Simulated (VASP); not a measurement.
# Sn2F (Pn-3m) in VASP: a series of runs

Sn2F is run at these levels: PBE; tasks: single point, relaxation of cell and atoms.

Everything below comes from runs of VASP 6.6.1. Logs are shortened: lines on timing, memory, paths and dates and some standing lists are left out, and cuts for length are marked.

### Step 1. The cell of the first run

Symmetry: Pn-3m, No. 224, cubic system. Conventional cell: a = 5.435 Å, b = 5.435 Å, c = 5.435 Å, α = 90.00°, β = 90.00°, γ = 90.00°. Sn (site symmetry -3m) has 2 F at 2.35 Å within 3.1 Å. F (site symmetry -43m) has 4 Sn at 2.35 Å within 3.1 Å.

### Step 2. Single point, PBE

The input, INCAR:

```
SYSTEM = Sn2F
PREC = Accurate ; ENCUT = 520
EDIFF = 1E-6 ; ISMEAR = 0
SIGMA = 0.1 ; LREAL = .False.
LASPH = .True. ; NELM = 60
ALGO = Normal ; ISIF = 2
LWAVE = .False. ; LCHARG = .True.
GGA = PE ; LELF = .True.
LVHAR = .True. ; NBANDS = 44
```

The input, KPOINTS:

```
Automatic mesh
0
Gamma
  8 8 8
  0 0 0
```

The input, POSCAR:

```
Sn2F
1.0
    5.4349629253      0.0000000000      0.0000000000
    0.0000000000      5.4349629253      0.0000000000
    0.0000000000      0.0000000000      5.4349629253
Sn F
4 2
Direct
    0.2500000000      0.2500000000      0.2500000000
    0.2500000000      0.7500000000      0.7500000000
    0.7500000000      0.7500000000      0.2500000000
    0.7500000000      0.2500000000      0.7500000000
    0.0000000000      0.0000000000      0.0000000000
    0.5000000000      0.5000000000      0.5000000000
```

Potentials or basis: VASP PAW PBE potentials, release 64 (Sn_d, F).

Command:

```sh
cat potpaw_PBE.64/Sn_d/POTCAR potpaw_PBE.64/F/POTCAR > POTCAR
mpirun -np 1 vasp_std > vasp.out
```

OUTCAR:

```text
SYSTEM = Sn2F
   PREC = Accurate
   ENCUT = 520
   EDIFF = 1E-6
   ISMEAR = 0
   LREAL = .False.
   LASPH = .True.
   NELM = 60
   ISIF = 2
   GGA = PE

 ion  position               nearest neighbor table
   1  0.250  0.250  0.250-   5 2.35   6 2.35
   2  0.250  0.750  0.750-   5 2.35   6 2.35
   3  0.750  0.750  0.250-   5 2.35   6 2.35
   4  0.750  0.250  0.750-   5 2.35   6 2.35
   5  0.000  0.000  0.000-   1 2.35   2 2.35   3 2.35   4 2.35
   6  0.500  0.500  0.500-   1 2.35   2 2.35   3 2.35   4 2.35

  LATTYP: Found a simple cubic cell.
 ALAT       =     5.4349629253

  Lattice vectors:

 A1 = (   5.4349629253,   0.0000000000,   0.0000000000)
 A2 = (   0.0000000000,   5.4349629253,   0.0000000000)
 A3 = (   0.0000000000,   0.0000000000,   5.4349629253)

Analysis of symmetry for initial positions (statically):
=====================================================================
 Subroutine PRICEL returns:
 Original cell was already a primitive cell.

 Routine SETGRP: Setting up the symmetry group for a
 simple cubic supercell.

 Subroutine GETGRP returns: Found 48 space group operations
 (whereof 24 operations were pure point group operations)
 out of a pool of 48 trial point group operations.

The static configuration has the point symmetry T_d .
 The point group associated with its full space group is O_h .

Analysis of symmetry for dynamics (positions and initial velocities):
=====================================================================
 Subroutine PRICEL returns:
 Original cell was already a primitive cell.

 Routine SETGRP: Setting up the symmetry group for a
 simple cubic supercell.

 Subroutine GETGRP returns: Found 48 space group operations
 (whereof 24 operations were pure point group operations)
 out of a pool of 48 trial point group operations.

The dynamic configuration has the point symmetry T_d .
 The point group associated with its full space group is O_h .

 Subroutine INISYM returns: Found 48 space group operations
 (whereof 24 operations are pure point group operations),
 and found     1 'primitive' translations

----------------------------------------------------------------------------------------

                                     Primitive cell

  volume of cell :     160.5424

  direct lattice vectors                    reciprocal lattice vectors
     5.434962925  0.000000000  0.000000000     0.183993895  0.000000000  0.000000000
     0.000000000  5.434962925  0.000000000     0.000000000  0.183993895  0.000000000
     0.000000000  0.000000000  5.434962925     0.000000000  0.000000000  0.183993895

  length of vectors
     5.434962925  5.434962925  5.434962925     0.183993895  0.183993895  0.183993895

  position of ions in fractional coordinates (direct lattice)
     0.250000000  0.250000000  0.250000000
     0.250000000  0.750000000  0.750000000
     0.750000000  0.750000000  0.250000000
     0.750000000  0.250000000  0.750000000
     0.000000000  0.000000000  0.000000000
     0.500000000  0.500000000  0.500000000

  ion indices of the primitive-cell ions
   primitive index   ion index
                 1           1
                 2           2
                 3           3
                 4           4
                 5           5
                 6           6

----------------------------------------------------------------------------------------

 KPOINTS: Automatic mesh

Automatic generation of k-mesh.
 Grid dimensions read from file:
 generate k-points for:    8    8    8

 Generating k-lattice:

  Cartesian coordinates                     Fractional coordinates (reciprocal lattice)
     0.022999237  0.000000000  0.000000000     0.125000000  0.000000000  0.000000000
     0.000000000  0.022999237  0.000000000     0.000000000  0.125000000  0.000000000
     0.000000000  0.000000000  0.022999237     0.000000000  0.000000000  0.125000000

  Length of vectors
     0.022999237  0.022999237  0.022999237

  Shift w.r.t. Gamma in fractional coordinates (k-lattice)
     0.000000000  0.000000000  0.000000000

 Subroutine IBZKPT returns following result:
 ===========================================

 Found     35 irreducible k-points:

 Following reciprocal coordinates:
            Coordinates               Weight
  0.000000  0.000000  0.000000      1.000000
  0.125000  0.000000  0.000000      6.000000
  0.250000  0.000000  0.000000      6.000000
  0.375000  0.000000  0.000000      6.000000
  0.500000  0.000000  0.000000      3.000000
  0.125000  0.125000  0.000000     12.000000
[... 16 lines left out ...]
  0.375000  0.375000  0.125000     24.000000
  0.500000  0.375000  0.125000     24.000000
 [... further k-points ...]
   k-points           NKPTS =     35   k-points in BZ     NKDIM =     35   number of bands    NBANDS=     44
   number of dos      NEDOS =    301   number of ions     NIONS =      6
   total plane-waves  NPLWV =  64000
   dimension x,y,z NGX =    40 NGY =   40 NGZ =   40
   dimension x,y,z NGXF=    80 NGYF=   80 NGZF=   80
   ions per type =               4   2
   NGX,Y,Z   is equivalent  to a cutoff of  12.24, 12.24, 12.24 a.u.
   NGXF,Y,Z  is equivalent  to a cutoff of  24.47, 24.47, 24.47 a.u.
 SYSTEM =  Sn2F
   PREC   = accura    normal or accurate (medium, high low for compatibility)
   ISTART =      0    job   : 0-new  1-cont  2-samecut
   ICHARG =      2    charge: 1-file 2-atom 10-const
   ISPIN  =      1    spin polarized calculation?
   LNONCOLLINEAR =      F non collinear calculations
   LSORBIT =      F    spin-orbit coupling
   LASPH  =      T    aspherical Exc in radial PAW
   ENCUT  =  520.0 eV  38.22 Ry    6.18 a.u.  10.11 10.11 10.11*2*pi/ulx,y,z
   NELM   =     60;   NELMIN=  2; NELMDL= -5     # of ELM steps
   EDIFF  = 0.1E-05   stopping-criterion for ELM
   LREAL  =      F    real-space projection
[... 7 lines left out ...]
   TEBEG  =    0.0;   TEEND  =   0.0 temperature during run
   PSTRESS=    0.0 pullay stress
   NELECT =      70.0000    total number of electrons
   NUPDOWN=      -1.0000    fix difference up-down
   EMIN   =  10.00;   EMAX   =-10.00  energy-range for DOS
   EFERMI =   0.00;   METHOD = LEGACY
   ISMEAR =     0;   SIGMA  =   0.10  broadening in eV -4-tet -1-fermi 0-gaus
   EFERMI_NEDOS =   21; number of points for ismear=-14 and -15
   IALGO  =     38    algorithm
   IMIX   =      4    mixing-type and parameters
     AMIX     =   0.40;   BMIX     =  1.00
     AMIX_MAG =   1.60;   BMIX_MAG =  1.00
  volume/ion in A,a.u.               =      26.76       180.57
  Fermi-wavevector in a.u.,A,eV,Ry     =   1.241398  2.345901 20.967505  1.541068
  Thomas-Fermi vector in A             =   2.375797
   LORBIT       =      0    0 simple, 1 ext, 2 COOP (PROOUT), +10 PAW based schemes
   GGA     = PE    functional components
   LHFCALC =     F    Hartree Fock is set to
   AEXX    =    0.0000 exact exchange contribution
   IVDW    =     0    specifies the selected vdW correction
   LEPSILON=     F    determine dielectric tensor
   LRPA    =     F    only Hartree local field effects (RPA)
 non-spin polarized calculation
 Gauss-broadening in eV      SIGMA  =   0.10
  energy-cutoff  :      520.00
  volume of cell :      160.54
 maximum number of plane-waves:      4385
   NGX = 21   NGY = 21   NGZ = 21

 number of electron      69.9999969 magnetization

 Free energy of the ion-electron system (eV)
  ---------------------------------------------------
  ext. energy  EPLUGINS =         0.00000000
  ---------------------------------------------------
  free energy    TOTEN  =       -23.21826675 eV

  energy without entropy =      -23.20595604  energy(sigma->0) =      -23.21211140

 E-fermi :   5.2703     XC(G=0):  -9.1591

 val. band max:        5.2652260277   @ k =   0.3750   0.3750   0.3750
 cond. band min:       5.2945781527   @ k =   0.2500   0.1250   0.1250
 fundamental gap:      0.0293521251
 Fermi energy:         5.2702657570

 k-point     1 :       0.0000    0.0000    0.0000
  band No.  band energies     occupation
      1     -20.3812      2.00000
      2     -20.1732      2.00000
      3     -16.6682      2.00000
      4     -16.6682      2.00000
      5     -16.6682      2.00000
      6     -16.6243      2.00000
[... 36 lines left out ...]
     43       9.6296      0.00000
     44       9.6296      0.00000

 k-point     2 :       0.1250    0.0000    0.0000
  band No.  band energies     occupation
      1     -20.3737      2.00000
      2     -20.1813      2.00000
      3     -16.6668      2.00000
      4     -16.6668      2.00000
      5     -16.6596      2.00000
      6     -16.6242      2.00000
[... 36 lines left out ...]
     43       9.7992      0.00000
     44       9.8782      0.00000

 k-point     3 :       0.2500    0.0000    0.0000
  band No.  band energies     occupation
      1     -20.3523      2.00000
      2     -20.2051      2.00000
      3     -16.6630      2.00000
      4     -16.6630      2.00000
      5     -16.6408      2.00000
      6     -16.6240      2.00000
[... 36 lines left out ...]
     43       9.6946      0.00000
     44       9.6946      0.00000

 k-point     4 :       0.3750    0.0000    0.0000
  band No.  band energies     occupation
      1     -20.3197      2.00000
      2     -20.2402      2.00000
      3     -16.6588      2.00000
      4     -16.6588      2.00000
      5     -16.6295      2.00000
      6     -16.6242      2.00000
[... 882 lines left out ...]
     43       9.5694      0.00000
     44       9.7637      0.00000

 k-point    23 :       0.3750    0.3750    0.1250
  band No.  band energies     occupation
      1     -20.3159      2.00000
      2     -20.2441      2.00000
      3     -16.6655      2.00000
      4     -16.6635      2.00000
      5     -16.6251      2.00000
      6     -16.6234      2.00000
[... 36 lines left out ...]
     43       9.7199      0.00000
     44      10.1790      0.00000

 k-point    24 :       0.5000    0.3750    0.1250
  band No.  band energies     occupation
      1     -20.3158      2.00000
      2     -20.2443      2.00000
      3     -16.6651      2.00000
      4     -16.6647      2.00000
      5     -16.6258      2.00000
      6     -16.6240      2.00000
[... 36 lines left out ...]
     43      10.0250      0.00000
     44      10.0744      0.00000

 [... further k-points ...]
[... 5 lines left out ...]
  --------------------------------------------------------------------------------------
  -------------------------------------------------------------------------------------
  Total       -0.0637348     -0.0637348     -0.0637348      0.0000000      0.0000000      0.0000000
  in kB       -0.6360587     -0.6360587     -0.6360587      0.0000000      0.0000000      0.0000000
  external PRESSURE =      -0.6360587 kB  Pullay stress =       0.0000000 kB

 VOLUME and BASIS-vectors are now :
 -----------------------------------------------------------------------------
  energy-cutoff  :      520.00
  volume of cell :      160.54
      direct lattice vectors                 reciprocal lattice vectors
     5.434962925  0.000000000  0.000000000     0.183993895  0.000000000  0.000000000
     0.000000000  5.434962925  0.000000000     0.000000000  0.183993895  0.000000000
     0.000000000  0.000000000  5.434962925     0.000000000  0.000000000  0.183993895

 POSITION                                       TOTAL-FORCE (eV/Angst)
 -----------------------------------------------------------------------------------
      1.35874      1.35874      1.35874        -0.000000     -0.000000      0.000000
      1.35874      4.07622      4.07622         0.000000     -0.000000     -0.000000
      4.07622      4.07622      1.35874        -0.000000      0.000000     -0.000000
      4.07622      1.35874      4.07622         0.000000     -0.000000      0.000000
      0.00000      0.00000      0.00000        -0.000000      0.000000     -0.000000
      2.71748      2.71748      2.71748        -0.000000      0.000000     -0.000000
 -----------------------------------------------------------------------------------
    total drift:                                0.000000      0.000000     -0.000000

  FREE ENERGIE OF THE ION-ELECTRON SYSTEM (eV)
  ---------------------------------------------------
  free  energy   TOTEN  =       -23.2182667461 eV

  energy  without entropy=      -23.2059560445  energy(sigma->0) =      -23.21211140
```

Run time: 98 s. Hardware: 1 thread of AMD EPYC 9R45 (Zen 5), shared host; peak memory 0.32 GiB.

Results:

| Property | Result |
| --- | --- |
| Free energy | -23.2183 eV |
| Pressure | -0.1 GPa |
| Band gap on the k mesh | zero (bands 35 and 36 overlap by 1.25 eV) |

Caveat: spin-orbit coupling is left out, which moves the levels of the heavy elements.

### Step 3. Relaxation of cell and atoms, PBE

This run uses another cell than the first one, of 23.36 Å³/atom.

The input, INCAR:

```
PREC = Accurate
ENCUT = 600
EDIFF = 1E-6
ISMEAR = 0
SIGMA = 0.1
LREAL = F
LASPH = T
NELM = 60
ALGO = Normal
ISIF = 3
LWAVE = F
LCHARG = F
GGA = PE
IBRION = 2
NSW = 90
EDIFFG = -0.04
```

The input, KPOINTS:

```
regular mesh
0
Gamma
  4 4 4
```

Changes to POSCAR since step 2:

```diff
@@ -2,5 +2,5 @@
 1.0
-    5.4349629253      0.0000000000      0.0000000000
-    0.0000000000      5.4349629253      0.0000000000
-    0.0000000000      0.0000000000      5.4349629253
+    5.1948087023      0.0000000000      0.0000000000
+    0.0000000000      5.1948087023      0.0000000000
+    0.0000000000      0.0000000000      5.1948087023
 Sn F
```

Potentials or basis: VASP PAW PBE potentials, release 64 (Sn_d, F).

Command:

```sh
cat potpaw_PBE.64/Sn_d/POTCAR potpaw_PBE.64/F/POTCAR > POTCAR
mpirun -np 1 vasp_std > vasp.out
```

It took 98 s on 1 thread of AMD EPYC 9R45 (Zen 5), shared host; peak memory 0.26 GiB.

The run converged. Its results:

```
Free energy                           : -23.1781 eV
Relaxed volume                        : 26.75 Å³/atom
Relaxed cell                          : a = 5.434 Å, b = 5.434 Å, c = 5.434 Å, α = 90.00°, β = 90.00°, γ = 90.00°
Space group after relaxing (to 0.1 Å) : Pn-3m (No. 224)
Energy gained by relaxing             : 68.4 meV/atom
Ionic steps                           : 3
Pressure after relaxing               : 0.0 GPa
Band gap on the k mesh                : zero (bands 35 and 36 overlap by 1.09 eV)
```

Step by step:
| step | energy change (eV) | largest force (eV/Å) | pressure (GPa) | volume (Å³) |
| --- | --- | --- | --- | --- |
| 1 | 0.0000 | 0.0000 | 7.27 | 140.19 |
| 2 | -0.4066 | 0.0000 | -0.53 | 162.81 |
| 3 | -0.4101 | 0.0000 | 0.02 | 160.48 |

Final structure:
```yaml
crystal:
  lattice:
    - [5.43428, 0.00000, 0.00000]
    - [0.00000, 5.43428, 0.00000]
    - [0.00000, 0.00000, 5.43428]
  atoms:
    - { symbol: Sn, position: [0.25000, 0.25000, 0.25000] }
    - { symbol: Sn, position: [0.25000, 0.75000, 0.75000] }
    - { symbol: Sn, position: [0.75000, 0.75000, 0.25000] }
    - { symbol: Sn, position: [0.75000, 0.25000, 0.75000] }
    - { symbol: F, position: [0.00000, 0.00000, 0.00000] }
    - { symbol: F, position: [0.50000, 0.50000, 0.50000] }
```

Levels at points of the mesh, in eV from the Fermi level:
```tsv
k point	band 32	band 33	band 34	band 35	band 36	band 37	band 38	band 39
(0.00, 0.00, 0.00)	-3.76	-2.70	-2.70	0.36	1.16	1.16	1.16	3.45
(0.50, 0.00, 0.00)	-3.87	-1.39	-1.39	0.09	0.09	0.67	0.67	2.17
(0.50, 0.50, 0.00)	-4.57	-1.23	-1.23	0.05	0.05	0.65	0.65	1.94
(0.50, 0.50, 0.50)	-4.58	-2.47	-2.47	-2.47	-0.73	3.24	3.24	3.38
```

Caveat: spin-orbit coupling is left out, which moves the levels of the heavy elements.

The gap in the log of VASP goes by the Fermi energy; the results here count the filled bands.